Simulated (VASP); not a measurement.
Input of a VASP 6.6.1 run:

The input INCAR:

```
SYSTEM = HCl
PREC = Accurate
ENCUT = 520
EDIFF = 1E-7
ISMEAR = 0
SIGMA = 0.15
LREAL = .FALSE.
LASPH = .TRUE.
NELM = 60
ALGO = Normal
ISIF = 2
LWAVE = .FALSE.
LCHARG = .FALSE.
NBANDS = 11
```

The input KPOINTS:

```
regular mesh
0
G
  16 16 16
  0 0 0
```

File POSCAR:

```
HCl
1.0
    0.0000000000      2.6690625000      2.6690625000
    2.6690625000      0.0000000000      2.6690625000
    2.6690625000      2.6690625000      0.0000000000
H Cl
1 1
Direct
    0.0000000000      0.0000000000      0.0000000000
    0.5000000000      0.5000000000      0.5000000000
```

Potentials or basis: VASP PAW LDA potentials, release 64 (H, Cl).

Command:

```bash
$ cat potpaw_LDA.64/H/POTCAR potpaw_LDA.64/Cl/POTCAR > POTCAR
$ mpirun -np 1 vasp_std > vasp.out
```

**Question.** Estimate the band gap on the k mesh.

**Answer.** Zero (bands 4 and 5 overlap by 0.12 eV).

**Question.** What does it give for the pressure?

**Answer.** -12.0 GPa.

Caveat: the cell differs from its parent crystal (strain -0.025 along x and y, -0.025 along z); the cell stands under tension; the nearest neighbours stand farther apart than a usual bond; semilocal functionals underestimate gaps, and a narrow one can read as zero.

The LDA single point behind this (2 atoms in its input) took 19 s (wall time) on one MPI rank of Intel Xeon 6975P-C (Granite Rapids). The host was shared with other jobs.
